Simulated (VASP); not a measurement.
Here is a VASP 6.6.1 calculation.

INCAR

```
SYSTEM = MgO
  ALGO = Normal
  EDIFF = 1E-7
  EDIFFG = -0.002
  ENCUT = 600
  GGA = PE
  GGA_COMPAT = .False.
  IBRION = 2
  ISIF = 3
  ISMEAR = 0
  LASPH = .True.
  LCHARG = .False.
  LREAL = .False.
  LWAVE = .False.
  NELM = 120
  NELMIN = 4
  NSW = 100
  PREC = Accurate
  PSTRESS = 232.0
  SIGMA = 0.02
```

File KPOINTS:

```
k-points
0
Gamma
  14 14 14
  0 0 0
```

File POSCAR:

```
MgO
1.0
    0.0000000000      2.0426427497      2.0426427497
    2.0426427497      0.0000000000      2.0426427497
    2.0426427497      2.0426427497      0.0000000000
Mg O
1 1
Direct
    0.0000000000      0.0000000000      0.0000000000
    0.5000000000      0.5000000000      0.5000000000
```

Potentials or basis: VASP PAW PBE potentials, release 64 (Mg, O).

Run with:

```bash
$ cat potpaw_PBE.64/Mg/POTCAR potpaw_PBE.64/O/POTCAR > POTCAR
$ mpirun -np 1 vasp_std > vasp.out
```

Problem. What does it give for the space group after relaxing (to 0.1 Å)?

Solution. Fm-3m (No. 225).

Problem. What does it give for the band gap on the k mesh?

Solution. 5.72 eV.

Problem. What does it give for the relaxed cell?

Solution. a = 2.885 Å, b = 2.885 Å, c = 2.885 Å, α = 60.00°, β = 60.00°, γ = 60.00°.

Step by step:
```csv
step,energy change (eV),largest force (eV/Å),pressure (GPa),volume (Å³)
1,0.0000,0.0000,22.24,17.05
2,0.0181,0.0000,24.05,16.92
3,0.0095,0.0000,23.20,16.98
```

Caveat: the cell is relaxed towards a set pressure, so the run minimises the enthalpy, not the energy. A k mesh can miss the band edges.

Cost: the PBE cell relaxation behind this (2 atoms in its input) took 24 s (wall time) on one MPI rank of Intel Xeon 8481C. The host was shared with other jobs.
